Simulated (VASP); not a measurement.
# In3GaP2 (P6mm) in VASP: relaxation of cell and atoms with PBE

Aim: the relaxation of cell and atoms of In3GaP2 with PBE.

Everything below comes from runs of VASP 6.6.1. Logs are shortened: lines on timing, memory, paths and dates and some standing lists are left out, and cuts for length are marked.

**1. The cell of the first run**

Symmetry: P6mm, No. 183, hexagonal system. The conventional cell has a = 5.910 Å, b = 5.910 Å, c = 4.151 Å, α = 90.00°, β = 90.00°, γ = 120.00°. Within 3.5 Å of In (site symmetry 2mm) lie 4 P at 2.68 to 2.70 Å and 4 In at 2.96 Å and 2 Ga at 3.45 Å. Ga (site symmetry 6mm) has 6 P at 3.43 Å and 12 In at 3.45 to 3.79 Å and 2 Ga at 4.15 Å within 4.5 Å. Within 3.5 Å of P (site symmetry 3m) lie 6 In at 2.68 to 2.70 Å and 3 P at 3.41 Å and 3 Ga at 3.43 Å.

The cell was generated, and may not be a known phase.

**2. Relaxation of cell and atoms, PBE**

The input, INCAR:

```
SYSTEM = In3GaP2
PREC     = Accurate       ! precision mode
ENCUT    = 600            ! plane-wave cutoff, eV
EDIFF    = 1E-7           ! SCF threshold, eV
ISMEAR   = 0              ! smearing method
SIGMA    = 0.1            ! smearing width, eV
LREAL    = .FALSE.        ! projectors in reciprocal space
LASPH    = .TRUE.         ! aspherical terms in the spheres
NELM     = 100            ! most SCF steps
ALGO     = Normal         ! electronic algorithm
ISIF     = 3              ! what is computed and relaxed
LWAVE    = .FALSE.        ! write WAVECAR
LCHARG   = .FALSE.        ! write CHGCAR
GGA      = PE             ! functional
IBRION   = 2              ! ionic algorithm
NSW      = 90             ! ionic steps
EDIFFG   = -0.04          ! ionic threshold
```

The input, KPOINTS:

```
regular mesh
0
G
  3 3 4
  0 0 0
```

The input, POSCAR:

```
In3GaP2
1.0
    5.9101547700      0.0000000000      0.0000000000
   -2.9550773900      5.1183441700      0.0000000000
    0.0000000000      0.0000000000      4.1511127600
In Ga P
3 1 2
Direct
    0.5000000000      0.5000000000      0.4595159900
    0.5000000000      0.0000000000      0.4595159900
    0.0000000000      0.5000000000      0.4595159900
    0.0000000000      0.0000000000      0.8888130200
    0.6666666700      0.3333333300      0.9631379800
    0.3333333300      0.6666666700      0.9631379800
```

Potentials or basis: VASP PAW PBE potentials, release 64 (In_d, Ga_d, P).

Run with:

```console
$ cat potpaw_PBE.64/In_d/POTCAR potpaw_PBE.64/Ga_d/POTCAR potpaw_PBE.64/P/POTCAR > POTCAR
$ mpirun -np 1 vasp_std > vasp.out
```

OUTCAR:

```text
SYSTEM = In3GaP2
   PREC = Accurate
   ENCUT = 600
   EDIFF = 1E-7
   ISMEAR = 0
   LREAL = .FALSE.
   LASPH = .TRUE.
   NELM = 100
   ISIF = 3
   GGA = PE
   IBRION = 2
   NSW = 90
   EDIFFG = -0.04

 ion  position               nearest neighbor table
   1  0.500  0.500  0.460-   5 2.68   6 2.68   5 2.70   6 2.70   3 2.96   3 2.96   2 2.96   2 2.96
                             4 3.45   4 3.45
   2  0.500  0.000  0.460-   5 2.68   6 2.68   5 2.70   6 2.70   3 2.96   3 2.96   1 2.96   1 2.96
                             4 3.45   4 3.45
   3  0.000  0.500  0.460-   5 2.68   6 2.68   5 2.70   6 2.70   2 2.96   2 2.96   1 2.96   1 2.96
                             4 3.45   4 3.45
   4  0.000  0.000  0.889-   1 3.45   1 3.45   2 3.45   2 3.45   3 3.45   3 3.45
   5  0.667  0.333  0.963-   3 2.68   2 2.68   1 2.68   3 2.70   2 2.70   1 2.70
   6  0.333  0.667  0.963-   3 2.68   2 2.68   1 2.68   3 2.70   2 2.70   1 2.70

  LATTYP: Found a hexagonal cell.
 ALAT       =     5.9101547700
 C/A-ratio  =     0.7023695523

  Lattice vectors:

 A1 = (   5.9101547700,   0.0000000000,   0.0000000000)
 A2 = (  -2.9550773900,   5.1183441700,   0.0000000000)
 A3 = (   0.0000000000,   0.0000000000,   4.1511127600)

Analysis of symmetry for initial positions (statically):
=====================================================================
 Subroutine PRICEL returns:
 Original cell was already a primitive cell.

 Routine SETGRP: Setting up the symmetry group for a
 hexagonal supercell.

 Subroutine GETGRP returns: Found 12 space group operations
 (whereof 12 operations were pure point group operations)
 out of a pool of 24 trial point group operations.

The static configuration has the point symmetry C_6v.

Analysis of symmetry for dynamics (positions and initial velocities):
=====================================================================
 Subroutine PRICEL returns:
 Original cell was already a primitive cell.

 Routine SETGRP: Setting up the symmetry group for a
 hexagonal supercell.

 Subroutine GETGRP returns: Found 12 space group operations
 (whereof 12 operations were pure point group operations)
 out of a pool of 24 trial point group operations.

The dynamic configuration has the point symmetry C_6v.

 Subroutine INISYM returns: Found 12 space group operations
 (whereof 12 operations are pure point group operations),
 and found     1 'primitive' translations

----------------------------------------------------------------------------------------

                                     Primitive cell

  volume of cell :     125.5720

  direct lattice vectors                    reciprocal lattice vectors
     5.910154770  0.000000000  0.000000000     0.169200307  0.097687843  0.000000000
    -2.955077390  5.118344170  0.000000000     0.000000000  0.195375685  0.000000000
     0.000000000  0.000000000  4.151112760     0.000000000  0.000000000  0.240899262

[... 79 lines left out ...]
   IBRION =      2    ionic relax: 0-MD 1-quasi-New 2-CG
   NFREE  =      1    steps in history (QN), initial steepest desc. (CG)
   ISIF   =      3    stress and relaxation
   ISYM   =      2    0-nonsym 1-usesym 2-fastsym
   POTIM  = 0.5000    time-step for ionic-motion
   TEBEG  =    0.0;   TEEND  =   0.0 temperature during run
   PSTRESS=    0.0 pullay stress
   NELECT =      62.0000    total number of electrons
   NUPDOWN=      -1.0000    fix difference up-down
   EMIN   =  10.00;   EMAX   =-10.00  energy-range for DOS
   EFERMI =   0.00;   METHOD = LEGACY
   ISMEAR =     0;   SIGMA  =   0.10  broadening in eV -4-tet -1-fermi 0-gaus
   EFERMI_NEDOS =   21; number of points for ismear=-14 and -15
   IALGO  =     38    algorithm
   IMIX   =      4    mixing-type and parameters
     AMIX     =   0.40;   BMIX     =  1.00
     AMIX_MAG =   1.60;   BMIX_MAG =  1.00
  volume/ion in A,a.u.               =      20.93       141.23
  Fermi-wavevector in a.u.,A,eV,Ry     =   1.293921  2.445156 22.779304  1.674232
  Thomas-Fermi vector in A             =   2.425536
   LORBIT       =      0    0 simple, 1 ext, 2 COOP (PROOUT), +10 PAW based schemes
   GGA     = PE    functional components
   LHFCALC =     F    Hartree Fock is set to
   AEXX    =    0.0000 exact exchange contribution
   IVDW    =     0    specifies the selected vdW correction
   LEPSILON=     F    determine dielectric tensor
   LRPA    =     F    only Hartree local field effects (RPA)
 conjugate gradient relaxation of ions
 non-spin polarized calculation
 Gauss-broadening in eV      SIGMA  =   0.10
  energy-cutoff  :      600.00
  volume of cell :      125.57
 maximum number of plane-waves:      4205
 NGX is ok and might be reduce to    48

--------------------------------------- Ionic step        1  -------------------------------------------

 number of electron      62.0000015 magnetization

 Free energy of the ion-electron system (eV)
  ---------------------------------------------------
  ext. energy  EPLUGINS =         0.00000000
  ---------------------------------------------------
  free energy    TOTEN  =       -18.64503685 eV

  energy without entropy =      -18.63154595  energy(sigma->0) =      -18.63829140

 E-fermi :   7.6390     XC(G=0): -10.5681

 val. band max:        7.5531160100   @ k =   0.3333   0.3333   0.2500
 cond. band min:       7.6495809912   @ k =   0.0000   0.0000   0.0000
 fundamental gap:      0.0964649812
 Fermi energy:         7.6389571728

 k-point     1 :       0.0000    0.0000    0.0000
  band No.  band energies     occupation
      1      -7.7479      2.00000
      2      -7.4767      2.00000
      3      -7.4617      2.00000
      4      -7.4617      2.00000
      5      -7.3585      2.00000
      6      -7.3278      2.00000
[... 462 lines left out ...]
  FREE ENERGIE OF THE ION-ELECTRON SYSTEM (eV)
  ---------------------------------------------------
  free  energy   TOTEN  =       -19.5124621045 eV

  energy  without entropy=      -19.4984931033  energy(sigma->0) =      -19.50547760

[... ionic steps 4 to 19 ...]

--------------------------------------- Ionic step       20  -------------------------------------------

 number of electron      62.0000031 magnetization

------------------------ aborting loop because EDIFF is reached ----------------------------------------
[... 75 lines left out ...]
--------------------------------------- Ionic step       22  -------------------------------------------

 number of electron      62.0000019 magnetization

 Free energy of the ion-electron system (eV)
  ---------------------------------------------------
  ext. energy  EPLUGINS =         0.00000000
  ---------------------------------------------------
  free energy    TOTEN  =       -19.69620000 eV

  energy without entropy =      -19.68736001  energy(sigma->0) =      -19.69178000

 E-fermi :   5.4003     XC(G=0):  -9.6204

 val. band max:        5.3647474531   @ k =   0.3333   0.3333   0.5000
 cond. band min:       5.4042162625   @ k =   0.3333   0.3333   0.5000
 fundamental gap:      0.0394688094
 Fermi energy:         5.4002750542

 k-point     1 :       0.0000    0.0000    0.0000
  band No.  band energies     occupation
      1      -9.7479      2.00000
      2      -9.7479      2.00000
      3      -9.6917      2.00000
      4      -9.6917      2.00000
      5      -9.6804      2.00000
      6      -9.1584      2.00000
[... 382 lines left out ...]
  FREE ENERGIE OF THE ION-ELECTRON SYSTEM (eV)
  ---------------------------------------------------
  free  energy   TOTEN  =       -19.6961999956 eV

  energy  without entropy=      -19.6873600064  energy(sigma->0) =      -19.69178000

 reached required accuracy - stopping structural energy minimisation
```

CONTCAR:

```text
In3GaP2
   1.00000000000000
     6.5980980932163185   -0.0000000007153630    0.0000000000000000
    -3.2990490528096825    5.7141205642197965   -0.0000000000000001
     0.0000000000000000   -0.0000000000000001    4.0645905214492419
  In              Ga              P
     3     1     2
Direct
     0.5000000000000000    0.5000000000000000    0.4481936473435438
     0.5000000000000000    0.0000000000000000    0.4481936473435438
     0.0000000000000000    0.5000000000000000    0.4481936473435438
     0.0000000000000000    0.0000000000000000    0.9507347309138531
     0.6666666699999979    0.3333333300000021    0.9491606385277570
     0.3333333300000021    0.6666666699999979    0.9491606385277570

  0.00000000E+00  0.00000000E+00  0.00000000E+00
  0.00000000E+00  0.00000000E+00  0.00000000E+00
  0.00000000E+00  0.00000000E+00  0.00000000E+00
  0.00000000E+00  0.00000000E+00  0.00000000E+00
  0.00000000E+00  0.00000000E+00  0.00000000E+00
  0.00000000E+00  0.00000000E+00  0.00000000E+00
```

It took 8.1 min on 1 thread of Intel Xeon 6975P-C (Granite Rapids), shared host; peak memory 0.31 GiB.

What came out:

- Free energy: -19.6962 eV
- Relaxed volume: 25.54 Å³/atom
- Relaxed cell: a = 6.598 Å, b = 6.598 Å, c = 4.065 Å, α = 90.00°, β = 90.00°, γ = 120.00°
- Space group after relaxing (to 0.1 Å): P6/mmm (No. 191)
- Energy gained by relaxing: 175.2 meV/atom
- Ionic steps: 22
- Pressure after relaxing: 0.1 GPa
- Largest force after relaxing: 0.017 eV/Å
- Band gap on the k mesh: zero (bands 31 and 32 overlap by 1.72 eV)

Forces on the atoms (eV/Å):
```
In   0.000  0.000  0.012
In   0.000  0.000  0.012
In   0.000  0.000  0.012
Ga   0.000  0.000 -0.004
P    0.000  0.000 -0.017
P    0.000  0.000 -0.017
```

The path:
```
step  energy change (eV)  largest force (eV/Å)  pressure (GPa)  volume (Å³)
   1              0.0000                0.1934           12.24       125.57
   2             -0.8429                0.0998           -1.89       156.87
   3             -0.8674                0.1131           -0.42       151.19
   4             -0.9513                0.1024           -0.01       151.28
   5             -1.0308                0.0843            0.50       151.15
   6             -0.8468                0.0215            2.24       150.08
   7             -1.0343                0.0619            0.93       151.01
   8             -1.0364                0.0692            0.78       151.06
   9             -1.0427                0.0605           -0.15       154.58
  10             -1.0431                0.0622            0.02       153.90
  11             -1.0434                0.0625           -0.01       153.90
  12             -1.0439                0.0630           -0.08       153.90
  13             -1.0441                0.0624           -0.07       153.83
  14             -1.0446                0.0603           -0.01       153.62
  15             -1.0453                0.0550            0.10       153.19
  16             -1.0457                0.0479            0.32       152.34
  17             -1.0459                0.0470            0.32       152.35
  18             -1.0465                0.0433            0.32       152.37
  19             -1.0476                0.0355            0.29       152.41
  20             -1.0491                0.0262            0.26       152.48
  21             -1.0500                0.0247            0.19       152.64
  22             -1.0512                0.0167            0.05       153.24
```

Final structure:
```
In Ga P
1.0
     6.59810    0.00000    0.00000
    -3.29905    5.71412    0.00000
     0.00000    0.00000    4.06459
In Ga P
3 1 2
Direct
  0.50000 0.50000 0.44819
  0.50000 0.00000 0.44819
  0.00000 0.50000 0.44819
  0.00000 0.00000 0.95073
  0.66667 0.33333 0.94916
  0.33333 0.66667 0.94916
```

Levels at points of the mesh, in eV from the Fermi level:
| k point | band 29 | band 30 | band 31 | band 32 | band 33 | band 34 |
| --- | --- | --- | --- | --- | --- | --- |
| (0.00, 0.00, 0.00) | -1.97 | -0.38 | 1.20 | 1.32 | 1.32 | 3.23 |
| (0.00, 0.00, 0.50) | -2.73 | -1.04 | -1.04 | -0.17 | -0.17 | -0.08 |

Caveat: the k points lie up to 0.39 Å⁻¹ apart in the final cell, too coarse for converged energies and pressures of a metal; the volume moved by over 15 % at a fixed basis, so the end points are rough; spin-orbit coupling is left out, which moves the levels of the heavy elements.

The gap in the log of VASP goes by the Fermi energy; the results here count the filled bands.